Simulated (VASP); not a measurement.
# CrBr2 (Fm-3m) in VASP: notebook

The runs below take CrBr2 through single point, with LDA+U.

Everything below comes from runs of VASP 6.6.1. Logs are shortened: lines on timing, memory, paths and dates and some standing lists are left out, and cuts for length are marked.

## (1) The cell of the first run

Symmetry: Fm-3m, No. 225, cubic system. The conventional cell has a = 6.615 Å, b = 6.615 Å, c = 6.615 Å, α = 90.00°, β = 90.00°, γ = 90.00°. Within 3.8 Å of Cr (site symmetry m-3m) lie 8 Br at 2.86 Å. Within 3.8 Å of Br (site symmetry -43m) lie 4 Cr at 2.86 Å and 6 Br at 3.31 Å.

## (2) Single point, LDA+U, collinear spin, ferromagnetic start

File INCAR:

```
SYSTEM = CrBr2
PREC = Accurate ; ENCUT = 500
EDIFF = 1E-6 ; ISMEAR = 0
SIGMA = 0.05 ; LREAL = .FALSE.
LASPH = .TRUE. ; NELM = 200
ALGO = Normal ; ISIF = 2
LWAVE = .FALSE. ; LCHARG = .FALSE.
ISPIN = 2 ; MAGMOM = 4 0 0
LORBIT = 11 ; LMAXMIX = 4
LDAU = .TRUE. ; LDAUTYPE = 2
LDAUL = 2 -1 ; LDAUU = 7 0
LDAUJ = 0 0 ; LDAUPRINT = 1
GGA = CA ; NBANDS = 24
GGA_COMPAT = .FALSE.
```

File KPOINTS:

```
Automatic mesh
0
G
  5 5 5
  0 0 0
```

File POSCAR:

```
CrBr2
1.0
    0.0000000000      3.3075303600      3.3075303600
    3.3075303600      0.0000000000      3.3075303600
    3.3075303600      3.3075303600      0.0000000000
Cr Br
1 2
Direct
    0.0000000000      0.0000000000      0.0000000000
    0.2500000000      0.2500000000      0.2500000000
    0.7500000000      0.7500000000      0.7500000000
```

Potentials or basis: VASP PAW LDA potentials, release 64 (Cr_pv, Br).

Launch:

```
$ cat potpaw_LDA.64/Cr_pv/POTCAR potpaw_LDA.64/Br/POTCAR > POTCAR
$ mpirun -np 1 vasp_std > vasp.out
```

OUTCAR:

```text
SYSTEM = CrBr2
   PREC = Accurate
   ENCUT = 500
   EDIFF = 1E-6
   ISMEAR = 0
   LREAL = .FALSE.
   LASPH = .TRUE.
   NELM = 200
   ISIF = 2
   ISPIN = 2
   LORBIT = 11
   GGA = CA

 ion  position               nearest neighbor table
   1  0.000  0.000  0.000-   3 2.86   3 2.86   3 2.86   2 2.86   3 2.86   2 2.86   2 2.86   2 2.86

   2  0.250  0.250  0.250-   1 2.86   1 2.86   1 2.86   1 2.86
   3  0.750  0.750  0.750-   1 2.86   1 2.86   1 2.86   1 2.86

  LATTYP: Found a face centered cubic cell.
 ALAT       =     6.6150607200

  Lattice vectors:

 A1 = (   0.0000000000,   3.3075303600,   3.3075303600)
 A2 = (   3.3075303600,   0.0000000000,   3.3075303600)
 A3 = (   3.3075303600,   3.3075303600,   0.0000000000)

Analysis of symmetry for initial positions (statically):
=====================================================================
 Subroutine PRICEL returns:
 Original cell was already a primitive cell.

 Routine SETGRP: Setting up the symmetry group for a
 face centered cubic supercell.

 Subroutine GETGRP returns: Found 48 space group operations
 (whereof 48 operations were pure point group operations)
 out of a pool of 48 trial point group operations.

The static configuration has the point symmetry O_h .

Analysis of symmetry for dynamics (positions and initial velocities):
=====================================================================
 Subroutine PRICEL returns:
 Original cell was already a primitive cell.

 Routine SETGRP: Setting up the symmetry group for a
 face centered cubic supercell.

 Subroutine GETGRP returns: Found 48 space group operations
 (whereof 48 operations were pure point group operations)
 out of a pool of 48 trial point group operations.

The dynamic configuration has the point symmetry O_h .

Analysis of structural, dynamic, and magnetic symmetry:
=====================================================================
 Subroutine PRICEL returns:
 Original cell was already a primitive cell.

 Routine SETGRP: Setting up the symmetry group for a
 face centered cubic supercell.

 Subroutine GETGRP returns: Found 48 space group operations
 (whereof 48 operations were pure point group operations)
 out of a pool of 48 trial point group operations.

The overall configuration has the point symmetry O_h .

 Subroutine INISYM returns: Found 48 space group operations
 (whereof 48 operations are pure point group operations),
 and found     1 'primitive' translations

----------------------------------------------------------------------------------------

                                     Primitive cell

  volume of cell :      72.3672

  direct lattice vectors                    reciprocal lattice vectors
     0.000000000  3.307530360  3.307530360    -0.151170192  0.151170192  0.151170192
     3.307530360  0.000000000  3.307530360     0.151170192 -0.151170192  0.151170192
     3.307530360  3.307530360  0.000000000     0.151170192  0.151170192 -0.151170192

  length of vectors
     4.677554293  4.677554293  4.677554293     0.261834453  0.261834453  0.261834453

  position of ions in fractional coordinates (direct lattice)
     0.000000000  0.000000000  0.000000000
     0.250000000  0.250000000  0.250000000
     0.750000000  0.750000000  0.750000000

  ion indices of the primitive-cell ions
   primitive index   ion index
                 1           1
                 2           2
                 3           3

----------------------------------------------------------------------------------------

 KPOINTS: Automatic mesh

Automatic generation of k-mesh.
 Grid dimensions read from file:
 generate k-points for:    5    5    5

 Generating k-lattice:

[... 61 lines left out ...]
   ISMEAR =     0;   SIGMA  =   0.05  broadening in eV -4-tet -1-fermi 0-gaus
   EFERMI_NEDOS =   21; number of points for ismear=-14 and -15
   IALGO  =     38    algorithm
   IMIX   =      4    mixing-type and parameters
     AMIX     =   0.40;   BMIX     =  1.00
     AMIX_MAG =   1.60;   BMIX_MAG =  1.00
  volume/ion in A,a.u.               =      24.12       162.79
  Fermi-wavevector in a.u.,A,eV,Ry     =   1.163819  2.199299 18.428747  1.354475
  Thomas-Fermi vector in A             =   2.300364
   LORBIT       =     11    0 simple, 1 ext, 2 COOP (PROOUT), +10 PAW based schemes
 LDA+U is selected, type is set to LDAUTYPE =  2
   angular momentum for each species LDAUL =     2   -1
   U (eV)           for each species LDAUU =   7.0  0.0
   J (eV)           for each species LDAUJ =   0.0  0.0
   GGA     = CA    functional components
   LHFCALC =     F    Hartree Fock is set to
   AEXX    =    0.0000 exact exchange contribution
   IVDW    =     0    specifies the selected vdW correction
   LEPSILON=     F    determine dielectric tensor
   LRPA    =     F    only Hartree local field effects (RPA)
 spin polarized calculation
 Gauss-broadening in eV      SIGMA  =   0.05
  energy-cutoff  :      500.00
  volume of cell :       72.37
 maximum number of plane-waves:      1851
 NGX is ok and might be reduce to    36

atom =   1  type =  1  l = 2

 onsite density matrix

spin component  1

  0.7909  0.0000 -0.0000  0.0000  0.0000
  0.0000  0.7909  0.0000  0.0000 -0.0000
 -0.0000  0.0000  0.9147  0.0000  0.0000
  0.0000  0.0000  0.0000  0.7909  0.0000
  0.0000 -0.0000  0.0000  0.0000  0.9147

spin component  2

  0.0229 -0.0000 -0.0000 -0.0000  0.0000
 -0.0000  0.0229 -0.0000 -0.0000 -0.0000
 -0.0000 -0.0000  0.0037  0.0000 -0.0000
 -0.0000 -0.0000  0.0000  0.0229 -0.0000
  0.0000 -0.0000 -0.0000 -0.0000  0.0037

 occupancies and eigenvectors

  o =  0.0037  v =  0.0000  0.0000  0.0000  0.0000  0.0000  0.0000  0.0000  0.0482  0.0000  0.9988      0.0000  0.0000  0.0000  0.0000  0.0000  0.0000  0.0000  0.0000  0.0000  0.0000
  o =  0.0037  v =  0.0000  0.0000  0.0000  0.0000  0.0000  0.0000  0.0000  0.9988 -0.0000 -0.0482      0.0000  0.0000  0.0000  0.0000  0.0000  0.0000  0.0000  0.0000  0.0000  0.0000
  o =  0.0229  v =  0.0000  0.0000  0.0000  0.0000  0.0000 -0.1195  0.0122 -0.0000  0.9928 -0.0000      0.0000  0.0000  0.0000  0.0000  0.0000  0.0000  0.0000  0.0000  0.0000  0.0000
  o =  0.0229  v =  0.0000  0.0000  0.0000  0.0000  0.0000  0.9928  0.0140 -0.0000  0.1194  0.0000      0.0000  0.0000  0.0000  0.0000  0.0000  0.0000  0.0000  0.0000  0.0000  0.0000
  o =  0.0229  v =  0.0000  0.0000  0.0000  0.0000  0.0000 -0.0124  0.9998 -0.0000 -0.0138 -0.0000      0.0000  0.0000  0.0000  0.0000  0.0000  0.0000  0.0000  0.0000  0.0000  0.0000
  o =  0.7909  v =  0.0000 -0.9282  0.0000 -0.3722 -0.0000  0.0000  0.0000  0.0000  0.0000  0.0000      0.0000  0.0000  0.0000  0.0000  0.0000  0.0000  0.0000  0.0000  0.0000  0.0000
  o =  0.7909  v =  0.0000  0.3722  0.0000 -0.9282  0.0000  0.0000  0.0000  0.0000  0.0000  0.0000      0.0000  0.0000  0.0000  0.0000  0.0000  0.0000  0.0000  0.0000  0.0000  0.0000
  o =  0.7909  v =  1.0000  0.0000  0.0000  0.0000  0.0000  0.0000  0.0000  0.0000  0.0000  0.0000      0.0000  0.0000  0.0000  0.0000  0.0000  0.0000  0.0000  0.0000  0.0000  0.0000
  o =  0.9147  v =  0.0000  0.0000  0.9838  0.0000 -0.1795  0.0000  0.0000  0.0000  0.0000  0.0000      0.0000  0.0000  0.0000  0.0000  0.0000  0.0000  0.0000  0.0000  0.0000  0.0000
  o =  0.9147  v =  0.0000  0.0000  0.1795  0.0000  0.9838  0.0000  0.0000  0.0000  0.0000  0.0000      0.0000  0.0000  0.0000  0.0000  0.0000  0.0000  0.0000  0.0000  0.0000  0.0000

 number of electron      25.9999988 magnetization       3.9999504

 Free energy of the ion-electron system (eV)
  ---------------------------------------------------
  ext. energy  EPLUGINS =         0.00000000
  ---------------------------------------------------
  free energy    TOTEN  =       -11.77539857 eV

  energy without entropy =      -11.76484259  energy(sigma->0) =      -11.77012058

 E-fermi :   3.0989     XC(G=0):  -9.7374

 val. band max:        3.0829677221   @ k =  -0.4000   0.2000   0.0000
 cond. band min:       3.1284930181   @ k =  -0.4000   0.2000   0.0000
 fundamental gap:      0.0455252960
 Fermi energy:         3.0989052157

 spin component 1

 k-point     1 :       0.0000    0.0000    0.0000
  band No.  band energies     occupation
      1     -38.9202      1.00000
      2     -38.9202      1.00000
      3     -38.9202      1.00000
      4     -12.4725      1.00000
      5     -10.5860      1.00000
      6      -1.3653      1.00000
[... 259 lines left out ...]
     23      13.3251      0.00000
     24      14.3009      0.00000
 Fermi energy:         3.0989052157

 spin component 2

 k-point     1 :       0.0000    0.0000    0.0000
  band No.  band energies     occupation
      1     -35.1505      1.00000
      2     -35.1505      1.00000
      3     -35.1505      1.00000
      4     -12.5780      1.00000
      5     -10.7614      1.00000
      6      -0.6811      1.00000
[... 259 lines left out ...]
     23      14.7711      0.00000
     24      14.8984      0.00000

------------------------ aborting loop because EDIFF is reached ----------------------------------------

  FORCE on cell =-STRESS in cart. coord.  units (eV):
  Direction    XX          YY          ZZ          XY          YZ          ZX
  --------------------------------------------------------------------------------------
  -------------------------------------------------------------------------------------
  Total       -0.1651631     -0.1651631     -0.1651631     -0.0000000     -0.0000000      0.0000000
  in kB       -3.6566381     -3.6566381     -3.6566381     -0.0000000     -0.0000000      0.0000000
  external PRESSURE =      -3.6566381 kB  Pullay stress =       0.0000000 kB

 VOLUME and BASIS-vectors are now :
 -----------------------------------------------------------------------------
  energy-cutoff  :      500.00
  volume of cell :       72.37
      direct lattice vectors                 reciprocal lattice vectors
     0.000000000  3.307530360  3.307530360    -0.151170192  0.151170192  0.151170192
     3.307530360  0.000000000  3.307530360     0.151170192 -0.151170192  0.151170192
     3.307530360  3.307530360  0.000000000     0.151170192  0.151170192 -0.151170192

 POSITION                                       TOTAL-FORCE (eV/Angst)
 -----------------------------------------------------------------------------------
      0.00000      0.00000      0.00000        -0.000000     -0.000000     -0.000000
      1.65377      1.65377      1.65377        -0.000000     -0.000000     -0.000000
      4.96130      4.96130      4.96130         0.000000      0.000000      0.000000
 -----------------------------------------------------------------------------------
    total drift:                               -0.000000      0.000000      0.000000

  FREE ENERGIE OF THE ION-ELECTRON SYSTEM (eV)
  ---------------------------------------------------
  free  energy   TOTEN  =       -11.7753985735 eV

  energy  without entropy=      -11.7648425945  energy(sigma->0) =      -11.77012058

 total charge

# of ion       s       p       d       tot
------------------------------------------
    1        0.141   6.094   4.258  10.493
    2        1.626   3.202   0.021   4.849
    3        1.626   3.202   0.021   4.849
--------------------------------------------------
tot          3.394  12.498   4.299  20.191

 magnetization (x)

# of ion       s       p       d       tot
------------------------------------------
    1        0.026   0.019   4.110   4.155
    2        0.002  -0.203   0.007  -0.195
    3        0.002  -0.203   0.007  -0.195
--------------------------------------------------
tot          0.030  -0.388   4.123   3.766
```

Wall time 41 s (1 thread of Intel Xeon 8481C, shared host); peak memory 0.19 GiB.

What came out:

| Quantity | Value |
| --- | --- |
| Free energy | -11.7754 eV |
| Pressure | -0.4 GPa |
| Band gap on the k mesh | zero (filled and empty bands overlap) |
| Net moment | 4.00 μB per cell |
| Site moments | Cr +4.16; Br -0.20 μB |
| Valence electrons inside the program's atomic spheres | Cr 10.49; Br 4.85 |

Eigenvalues of the final occupation matrices:
```tsv
site	spin	trace	eigenvalues
site 1 d	1	4.20	0.79 0.79 0.79 0.91 0.91
site 1 d	2	0.08	0.00 0.00 0.02 0.02 0.02
```

Caveat: an empty level that is flat over the whole mesh can mark a ghost state of the potentials, or a narrow d or f band.

(Part 1 of 2 ends here.)

The gap in the log of VASP goes by the Fermi energy; the results here count the filled bands.